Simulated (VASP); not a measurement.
# GeSe (Pnma) in VASP: single point with PBE

Aim: the single point of GeSe with PBE.

All numbers are computed with VASP 6.6.1; they aren't measurements. Logs are shortened: lines on timing, memory, paths and dates and some standing lists are left out, and cuts for length are marked.

**1. The cell of the first run**

Symmetry: Pnma, No. 62, orthorhombic system. The conventional cell has a = 10.790 Å, b = 3.830 Å, c = 4.380 Å, α = 90.00°, β = 90.00°, γ = 90.00°. Within 3.4 Å of Ge (site symmetry m) lie 6 Se at 2.54 to 3.38 Å and 2 Ge at 3.37 Å. Se (site symmetry m) has 6 Ge at 2.54 to 3.38 Å within 3.4 Å.

**2. Single point, PBE**

File INCAR:

```
PREC = Accurate
ENCUT = 500
EDIFF = 1E-6
ISMEAR = 0
SIGMA = 0.01
LREAL = False
LASPH = True
NELM = 120
ALGO = Normal
ISIF = 2
LWAVE = False
LCHARG = False
GGA = PE
NBANDS = 50
GGA_COMPAT = False
```

File KPOINTS:

```
Automatic mesh
0
Gamma
  10 10 4
```

File POSCAR:

```
GeSe
1.0
    3.8300000000      0.0000000000      0.0000000000
    0.0000000000      4.3800000000      0.0000000000
    0.0000000000      0.0000000000     10.7900000000
Ge Se
4 4
Direct
    0.7500000000      0.8940000000      0.1210000000
    0.2500000000      0.3940000000      0.3790000000
    0.7500000000      0.6060000000      0.6210000000
    0.2500000000      0.1060000000      0.8790000000
    0.2500000000      0.5030000000      0.1480000000
    0.7500000000      0.0030000000      0.3520000000
    0.2500000000      0.9970000000      0.6480000000
    0.7500000000      0.4970000000      0.8520000000
```

Potentials or basis: VASP PAW PBE potentials, release 64 (Ge_d, Se).

Launch:

```bash
> cat potpaw_PBE.64/Ge_d/POTCAR potpaw_PBE.64/Se/POTCAR > POTCAR
> mpirun -np 1 vasp_std > vasp.out
```

OUTCAR:

```text
PREC = Accurate
   ENCUT = 500
   EDIFF = 1E-6
   ISMEAR = 0
   LREAL = False
   LASPH = True
   NELM = 120
   ISIF = 2
   GGA = PE

 ion  position               nearest neighbor table
   1  0.750  0.894  0.121-   6 2.54   5 2.59   5 2.59
   2  0.250  0.394  0.379-   5 2.54   6 2.59   6 2.59
   3  0.750  0.606  0.621-   8 2.54   7 2.59   7 2.59
   4  0.250  0.106  0.879-   7 2.54   8 2.59   8 2.59
   5  0.250  0.503  0.148-   2 2.54   1 2.59   1 2.59
   6  0.750  0.003  0.352-   1 2.54   2 2.59   2 2.59
   7  0.250  0.997  0.648-   4 2.54   3 2.59   3 2.59
   8  0.750  0.497  0.852-   3 2.54   4 2.59   4 2.59

  LATTYP: Found a simple orthorhombic cell.
 ALAT       =     3.8300000000
 B/A-ratio  =     1.1436031332
 C/A-ratio  =     2.8172323760

  Lattice vectors:

 A1 = (   3.8300000000,   0.0000000000,   0.0000000000)
 A2 = (   0.0000000000,   4.3800000000,   0.0000000000)
 A3 = (   0.0000000000,   0.0000000000,  10.7900000000)

Analysis of symmetry for initial positions (statically):
=====================================================================
 Subroutine PRICEL returns:
 Original cell was already a primitive cell.

 Routine SETGRP: Setting up the symmetry group for a
 simple orthorhombic supercell.

 Subroutine GETGRP returns: Found  8 space group operations
 (whereof  2 operations were pure point group operations)
 out of a pool of  8 trial point group operations.

The static configuration has the point symmetry S_2 .
 The point group associated with its full space group is D_2h.

Analysis of symmetry for dynamics (positions and initial velocities):
=====================================================================
 Subroutine PRICEL returns:
 Original cell was already a primitive cell.

 Routine SETGRP: Setting up the symmetry group for a
 simple orthorhombic supercell.

 Subroutine GETGRP returns: Found  8 space group operations
 (whereof  2 operations were pure point group operations)
 out of a pool of  8 trial point group operations.

The dynamic configuration has the point symmetry S_2 .
 The point group associated with its full space group is D_2h.

 Subroutine INISYM returns: Found  8 space group operations
 (whereof  2 operations are pure point group operations),
 and found     1 'primitive' translations

----------------------------------------------------------------------------------------

                                     Primitive cell

  volume of cell :     181.0066

  direct lattice vectors                    reciprocal lattice vectors
     3.830000000  0.000000000  0.000000000     0.261096606  0.000000000  0.000000000
     0.000000000  4.380000000  0.000000000     0.000000000  0.228310502  0.000000000
     0.000000000  0.000000000 10.790000000     0.000000000  0.000000000  0.092678406

  length of vectors
     3.830000000  4.380000000 10.790000000     0.261096606  0.228310502  0.092678406

  position of ions in fractional coordinates (direct lattice)
     0.750000000  0.894000000  0.121000000
     0.250000000  0.394000000  0.379000000
     0.750000000  0.606000000  0.621000000
     0.250000000  0.106000000  0.879000000
     0.250000000  0.503000000  0.148000000
     0.750000000  0.003000000  0.352000000
     0.250000000  0.997000000  0.648000000
     0.750000000  0.497000000  0.852000000

  ion indices of the primitive-cell ions
   primitive index   ion index
                 1           1
                 2           2
                 3           3
                 4           4
                 5           5
                 6           6
                 7           7
                 8           8

----------------------------------------------------------------------------------------

 KPOINTS: Automatic mesh

Automatic generation of k-mesh.
 Grid dimensions read from file:
 generate k-points for:   10   10    4

 Generating k-lattice:

  Cartesian coordinates                     Fractional coordinates (reciprocal lattice)
     0.026109661  0.000000000  0.000000000     0.100000000  0.000000000  0.000000000
     0.000000000  0.022831050  0.000000000     0.000000000  0.100000000  0.000000000
     0.000000000  0.000000000  0.023169601     0.000000000  0.000000000  0.250000000

  Length of vectors
     0.026109661  0.022831050  0.023169601

  Shift w.r.t. Gamma in fractional coordinates (k-lattice)
     0.000000000  0.000000000  0.000000000

 Subroutine IBZKPT returns following result:
 ===========================================

 Found    108 irreducible k-points:

 Following reciprocal coordinates:
            Coordinates               Weight
  0.000000  0.000000  0.000000      1.000000
  0.100000  0.000000  0.000000      2.000000
  0.200000  0.000000  0.000000      2.000000
  0.300000  0.000000  0.000000      2.000000
  0.400000  0.000000  0.000000      2.000000
  0.500000  0.000000  0.000000      1.000000
[... 16 lines left out ...]
  0.400000  0.300000  0.000000      4.000000
  0.500000  0.300000  0.000000      2.000000
 [... further k-points ...]
   k-points           NKPTS =    108   k-points in BZ     NKDIM =    108   number of bands    NBANDS=     50
   number of dos      NEDOS =    301   number of ions     NIONS =      8
   total plane-waves  NPLWV =  71680
   dimension x,y,z NGX =    28 NGY =   32 NGZ =   80
   dimension x,y,z NGXF=    56 NGYF=   64 NGZF=  160
   ions per type =               4   4
   NGX,Y,Z   is equivalent  to a cutoff of  12.15, 12.15, 12.33 a.u.
   NGXF,Y,Z  is equivalent  to a cutoff of  24.31, 24.29, 24.65 a.u.
 SYSTEM =  unknown system
   PREC   = accura    normal or accurate (medium, high low for compatibility)
   ISTART =      0    job   : 0-new  1-cont  2-samecut
   ICHARG =      2    charge: 1-file 2-atom 10-const
   ISPIN  =      1    spin polarized calculation?
   LNONCOLLINEAR =      F non collinear calculations
   LSORBIT =      F    spin-orbit coupling
   LASPH  =      T    aspherical Exc in radial PAW
   ENCUT  =  500.0 eV  36.75 Ry    6.06 a.u.   6.98  7.99 19.67*2*pi/ulx,y,z
   NELM   =    120;   NELMIN=  2; NELMDL= -5     # of ELM steps
   EDIFF  = 0.1E-05   stopping-criterion for ELM
   LREAL  =      F    real-space projection
   EDIFFG = 0.1E-04   stopping-criterion for IOM
   NSW    =      0    number of steps for IOM
   IBRION =     -1    ionic relax: 0-MD 1-quasi-New 2-CG
   NFREE  =      0    steps in history (QN), initial steepest desc. (CG)
   ISIF   =      2    stress and relaxation
   ISYM   =      2    0-nonsym 1-usesym 2-fastsym
   POTIM  = 0.5000    time-step for ionic-motion
   TEBEG  =    0.0;   TEEND  =   0.0 temperature during run
   PSTRESS=    0.0 pullay stress
   NELECT =      80.0000    total number of electrons
   NUPDOWN=      -1.0000    fix difference up-down
   EMIN   =  10.00;   EMAX   =-10.00  energy-range for DOS
   EFERMI =   0.00;   METHOD = LEGACY
   ISMEAR =     0;   SIGMA  =   0.01  broadening in eV -4-tet -1-fermi 0-gaus
   EFERMI_NEDOS =   21; number of points for ismear=-14 and -15
   IALGO  =     38    algorithm
   IMIX   =      4    mixing-type and parameters
     AMIX     =   0.40;   BMIX     =  1.00
     AMIX_MAG =   1.60;   BMIX_MAG =  1.00
  volume/ion in A,a.u.               =      22.63       152.69
  Fermi-wavevector in a.u.,A,eV,Ry     =   1.247020  2.356526 21.157857  1.555059
  Thomas-Fermi vector in A             =   2.381171
   LORBIT       =      0    0 simple, 1 ext, 2 COOP (PROOUT), +10 PAW based schemes
   GGA     = PE    functional components
   LHFCALC =     F    Hartree Fock is set to
   AEXX    =    0.0000 exact exchange contribution
   IVDW    =     0    specifies the selected vdW correction
   LEPSILON=     F    determine dielectric tensor
   LRPA    =     F    only Hartree local field effects (RPA)
 non-spin polarized calculation
 Gauss-broadening in eV      SIGMA  =   0.01
  energy-cutoff  :      500.00
  volume of cell :      181.01
 maximum number of plane-waves:      4640
 NGX is ok and might be reduce to    28

 number of electron      80.0000040 magnetization

 Free energy of the ion-electron system (eV)
  ---------------------------------------------------
  ext. energy  EPLUGINS =         0.00000000
  ---------------------------------------------------
  free energy    TOTEN  =       -33.75705783 eV

  energy without entropy =      -33.75705783  energy(sigma->0) =      -33.75705783

 E-fermi :   4.5709     XC(G=0): -10.0079

 val. band max:        4.4790022942   @ k =   0.0000   0.3000   0.0000
 cond. band min:       5.1650387438   @ k =   0.0000   0.0000   0.0000
 fundamental gap:      0.6860364497
 Fermi energy:         4.5708653807

 k-point     1 :       0.0000    0.0000    0.0000
  band No.  band energies     occupation
      1     -20.0601      2.00000
      2     -20.0577      2.00000
      3     -20.0572      2.00000
      4     -20.0555      2.00000
      5     -20.0555      2.00000
      6     -20.0553      2.00000
[... 42 lines left out ...]
     49       9.4152      0.00000
     50       9.8863      0.00000

 k-point     2 :       0.1000    0.0000    0.0000
  band No.  band energies     occupation
      1     -20.0594      2.00000
      2     -20.0578      2.00000
      3     -20.0576      2.00000
      4     -20.0558      2.00000
      5     -20.0552      2.00000
      6     -20.0547      2.00000
[... 42 lines left out ...]
     49       8.9671      0.00000
     50       9.6642      0.00000

 k-point     3 :       0.2000    0.0000    0.0000
  band No.  band energies     occupation
      1     -20.0587      2.00000
      2     -20.0586      2.00000
      3     -20.0581      2.00000
      4     -20.0572      2.00000
      5     -20.0544      2.00000
      6     -20.0537      2.00000
[... 42 lines left out ...]
     49       8.7457      0.00000
     50       9.4517      0.00000

 k-point     4 :       0.3000    0.0000    0.0000
  band No.  band energies     occupation
      1     -20.0600      2.00000
      2     -20.0598      2.00000
      3     -20.0589      2.00000
      4     -20.0585      2.00000
      5     -20.0528      2.00000
      6     -20.0514      2.00000
[... 999 lines left out ...]
 k-point    23 :       0.4000    0.3000    0.0000
  band No.  band energies     occupation
      1     -20.0625      2.00000
      2     -20.0621      2.00000
      3     -20.0614      2.00000
      4     -20.0609      2.00000
      5     -20.0501      2.00000
      6     -20.0492      2.00000
[... 42 lines left out ...]
     49       9.4168      0.00000
     50       9.4633      0.00000

 k-point    24 :       0.5000    0.3000    0.0000
  band No.  band energies     occupation
      1     -20.0627      2.00000
      2     -20.0627      2.00000
      3     -20.0618      2.00000
      4     -20.0618      2.00000
      5     -20.0490      2.00000
      6     -20.0490      2.00000
[... 42 lines left out ...]
     49       9.0302      0.00000
     50       9.0302      0.00000

 [... further k-points ...]
[... 5 lines left out ...]
  --------------------------------------------------------------------------------------
  -------------------------------------------------------------------------------------
  Total        3.3003187      2.7931908      4.2345467     -0.0000000      0.0000000      0.0000000
  in kB       29.2127297     24.7238934     37.4820362     -0.0000000      0.0000000      0.0000000
  external PRESSURE =      30.4728864 kB  Pullay stress =       0.0000000 kB

 VOLUME and BASIS-vectors are now :
 -----------------------------------------------------------------------------
  energy-cutoff  :      500.00
  volume of cell :      181.01
      direct lattice vectors                 reciprocal lattice vectors
     3.830000000  0.000000000  0.000000000     0.261096606  0.000000000  0.000000000
     0.000000000  4.380000000  0.000000000     0.000000000  0.228310502  0.000000000
     0.000000000  0.000000000 10.790000000     0.000000000  0.000000000  0.092678406

 POSITION                                       TOTAL-FORCE (eV/Angst)
 -----------------------------------------------------------------------------------
      2.87250      3.91572      1.30559        -0.000000      0.032427     -0.210643
      0.95750      1.72572      4.08941         0.000000      0.032427      0.210643
      2.87250      2.65428      6.70059        -0.000000     -0.032427     -0.210643
      0.95750      0.46428      9.48441        -0.000000     -0.032427      0.210643
      0.95750      2.20314      1.59692         0.000000     -0.033637     -0.257802
      2.87250      0.01314      3.79808        -0.000000     -0.033637      0.257802
      0.95750      4.36686      6.99192         0.000000      0.033637     -0.257802
      2.87250      2.17686      9.19308        -0.000000      0.033637      0.257802
 -----------------------------------------------------------------------------------
    total drift:                                0.000000      0.000000      0.000000

  FREE ENERGIE OF THE ION-ELECTRON SYSTEM (eV)
  ---------------------------------------------------
  free  energy   TOTEN  =       -33.7570578321 eV

  energy  without entropy=      -33.7570578321  energy(sigma->0) =      -33.75705783
```

It took 19 min on 1 thread of AMD EPYC 9755, shared host; peak memory 0.7 GiB.

Results:

* Free energy: -33.7571 eV
* Pressure: 3.0 GPa
* Largest force: 0.260 eV/Å
* Band gap on the k mesh: 0.69 eV (least direct gap 0.75 eV)

Forces on the atoms (eV/Å):
```
Ge   0.000  0.032 -0.211
Ge   0.000  0.032  0.211
Ge   0.000 -0.032 -0.211
Ge   0.000 -0.032  0.211
Se   0.000 -0.034 -0.258
Se   0.000 -0.034  0.258
Se   0.000  0.034 -0.258
Se   0.000  0.034  0.258
```

Stress tensor (GPa, compression positive):
```
2.92 0.00 0.00
0.00 2.47 0.00
0.00 0.00 3.75
```

Levels at points of the mesh, in eV from the valence-band top:
| k point | band 37 | band 38 | band 39 | band 40 | band 41 | band 42 | band 43 | band 44 |
| --- | --- | --- | --- | --- | --- | --- | --- | --- |
| (0.00, 0.00, 0.00) | -1.31 | -1.05 | -0.78 | -0.07 | 0.69 | 2.69 | 2.76 | 2.77 |
| (0.50, 0.00, 0.00) | -1.44 | -1.44 | -1.18 | -1.18 | 1.19 | 1.19 | 1.26 | 1.26 |
| (0.00, 0.50, 0.00) | -0.98 | -0.98 | -0.37 | -0.37 | 1.36 | 1.36 | 2.12 | 2.12 |
| (0.50, 0.50, 0.00) | -2.23 | -2.23 | -1.52 | -1.52 | 3.00 | 3.00 | 3.31 | 3.31 |
| (0.00, 0.00, 0.50) | -1.62 | -1.62 | -0.37 | -0.37 | 2.38 | 2.38 | 2.54 | 2.54 |
| (0.50, 0.00, 0.50) | -1.56 | -1.56 | -1.56 | -1.56 | 1.53 | 1.53 | 1.53 | 1.53 |
| (0.00, 0.50, 0.50) | -0.62 | -0.62 | -0.47 | -0.47 | 1.41 | 1.41 | 2.08 | 2.08 |
| (0.50, 0.50, 0.50) | -1.46 | -1.46 | -1.46 | -1.46 | 2.60 | 2.60 | 2.60 | 2.60 |

Caveat: the cell stands under pressure. A k mesh can miss the band edges.
